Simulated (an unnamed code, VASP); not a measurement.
# Os in VASP and in the unnamed code

INCAR

```
SYSTEM = Os
  PREC = Accurate
  ENCUT = 520
  EDIFF = 1E-7
  ISMEAR = -1
  SIGMA = 0.1
  LREAL = .False.
  LASPH = .True.
  NELM = 100
  ALGO = Normal
  ISIF = 2
  LWAVE = .False.
  LCHARG = .True.
  GGA = PE
  LELF = .True.
  LVHAR = .True.
  NBANDS = 24
```

The input KPOINTS:

```
Automatic mesh
0
Gamma
  15 15 4
  0 0 0
```

POSCAR

```
Os
1.0
    2.7426891539      0.0000000000      0.0000000000
   -1.3713445769      2.3752384819      0.0000000000
    0.0000000000      0.0000000000      8.8041800882
Os
4
Direct
    1.0000000000      1.0000000000      0.0000000000
    1.0000000000      0.0000000000      0.5000000000
    0.3333333333      0.6666666667      0.2500000000
    0.6666666667      0.3333333333      0.7500000000
```

Input for the unnamed code:

```yaml
crystal:
  lattice:
    - [2.7426891539, 0.0, 0.0]
    - [-1.3713445769, 2.3752384819, 0.0]
    - [0.0, 0.0, 8.8041800882]
  atoms:
    - { symbol: Os, position: [1.0, 1.0, 0.0] }
    - { symbol: Os, position: [1.0, 0.0, 0.5] }
    - { symbol: Os, position: [0.3333333333, 0.6666666667, 0.25] }
    - { symbol: Os, position: [0.6666666667, 0.3333333333, 0.75] }
hamiltonian:
  xc: pbe
  pseudopotentials:
    kind: paw
    paw:
      Os: "pseudopotentials/Os.paw"
basis:
  ecutwfc: 420
  fft_grid_basis: typed
kpoints:
  mp_grid: { grid: [15, 15, 4], shift: [0, 0, 0] }
magnetization:
  spin_polarized: false
scf:
  occupations: { method: fermi_dirac, width: 0.1 }
  lower_state_search: "off"
output:
  stress: true
```

Alike in both runs: task single point; functional PBE; k mesh 15 × 15 × 4; occupations fermi-dirac, width 0.1 eV; no spin polarisation.

```csv
,VASP,unnamed code
version,VASP 6.6.1,unnamed code
potentials or method,"VASP PAW PBE potentials, release 64 (Os)","plane waves (420 eV) with PAW, scalar-relativistic"
plane-wave cutoff (eV),520,420
valence electrons in the cell,32,64
```

The unnamed code gave:

| Item | Value |
| --- | --- |
| pressure (GPa) | -0.2 |
| traceless stress, the component that is largest in VASP (GPa) | 1.07 |

Q: What did VASP give for the same quantities?

A: Pressure (GPa): -0.3; traceless stress, the component that is largest in VASP (GPa): 1.03.

VASP's potentials hold 32 valence electrons a cell and the unnamed code's 64, so a difference there can come from the potentials and not from the codes.

Spin-orbit coupling is off throughout.
